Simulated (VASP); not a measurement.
Wanted: the native input for a VASP 6.6.1 run.

* Task: single point
* Functional: PBE0
* Potentials or basis: VASP PAW PBE potentials, release 64 (Cu)
* Cutoff: 520 eV
* k mesh: 1 × 1 × 1
* Occupations: fermi-dirac, width 0.01 eV
* Spin: collinear spin
* Starting moments: [1.0] μB
* Dipole correction: no
* Grid for exact exchange (PRECFOCK): Normal
* Further INCAR settings: ALGO = Normal; EDIFF = 1e-06; NBANDS = 16; ISYM = 0
* Share of exact exchange: 0.25

The system is Cu.

```
Cu
1.0
    14.00000    0.00000    0.00000
     0.00000   14.40000    0.00000
     0.00000    0.00000   14.80000
Cu
1
Cartesian
  7.0000 7.2000 7.4000
```

The input as run:

POSCAR

```
Cu
1.0
   14.0000000000      0.0000000000      0.0000000000
    0.0000000000     14.4000000000      0.0000000000
    0.0000000000      0.0000000000     14.8000000000
Cu
1
Direct
    0.5000000000      0.5000000000      0.5000000000
```

INCAR.step1

```
PREC     = Accurate       # precision mode
ENCUT    = 520            # plane-wave cutoff, eV
EDIFF    = 1E-5           # SCF threshold, eV
ISMEAR   = -1             # smearing method
SIGMA    = 0.01           # smearing width, eV
LREAL    = F              # projectors in reciprocal space
LASPH    = T              # aspherical terms in the spheres
NELM     = 200            # most SCF steps
ALGO     = Normal         # electronic algorithm
ISIF     = 2              # what is computed and relaxed
LWAVE    = T              # write WAVECAR
LCHARG   = F              # write CHGCAR
ISPIN    = 2              # spin polarisation
MAGMOM   = 1              # initial moments
LORBIT   = 11             # projections on sites
LMAXMIX  = 4              # l up to which the mixer works
NBANDS   = 16             # bands
GGA      = PE             # functional
ISYM     = 0            
GGA_COMPAT= F
```

INCAR.step2

```
PREC     = Accurate       # precision mode
ENCUT    = 520            # plane-wave cutoff, eV
EDIFF    = 1E-6           # SCF threshold, eV
ISMEAR   = -1             # smearing method
SIGMA    = 0.01           # smearing width, eV
LREAL    = F              # projectors in reciprocal space
LASPH    = T              # aspherical terms in the spheres
NELM     = 200            # most SCF steps
ALGO     = Normal         # electronic algorithm
ISIF     = 2              # what is computed and relaxed
LWAVE    = F              # write WAVECAR
LCHARG   = F              # write CHGCAR
ISPIN    = 2              # spin polarisation
MAGMOM   = 1              # initial moments
LORBIT   = 11             # projections on sites
LMAXMIX  = 4              # l up to which the mixer works
GGA      = PE             # functional
LHFCALC  = T              # exact exchange
AEXX     = 0.25           # exact-exchange fraction
PRECFOCK = Normal       
NBANDS   = 16             # bands
ISTART   = 1            
ISYM     = 0            
GGA_COMPAT= F
```

KPOINTS

```
Automatic mesh
0
Gamma
  1 1 1
```

Potentials or basis: VASP PAW PBE potentials, release 64 (Cu).

Launch:

```console
$ cat potpaw_PBE.64/Cu/POTCAR > POTCAR
$ cp INCAR.step1 INCAR
$ mpirun -np 1 vasp_gam > vasp.out
$ cp INCAR.step2 INCAR
$ mpirun -np 1 vasp_gam > vasp.out
```

It gave:

```yaml
Pressure: 0.0 GPa
Band_gap_on_the_k_mesh: 2.75 eV
Net_moment: 1.00 μB per cell
Site_moments: Cu +0.31 μB
Valence_electrons_inside_the_program's_atomic_spheres: Cu 9.83
```

Caveat: the PAW data sets were made with another functional, which shifts forces and pressure a little.

Wall time 14 min on 1 thread of Oxide Virtual Turin-like Processor (shared host), peak memory 2.7 GiB.
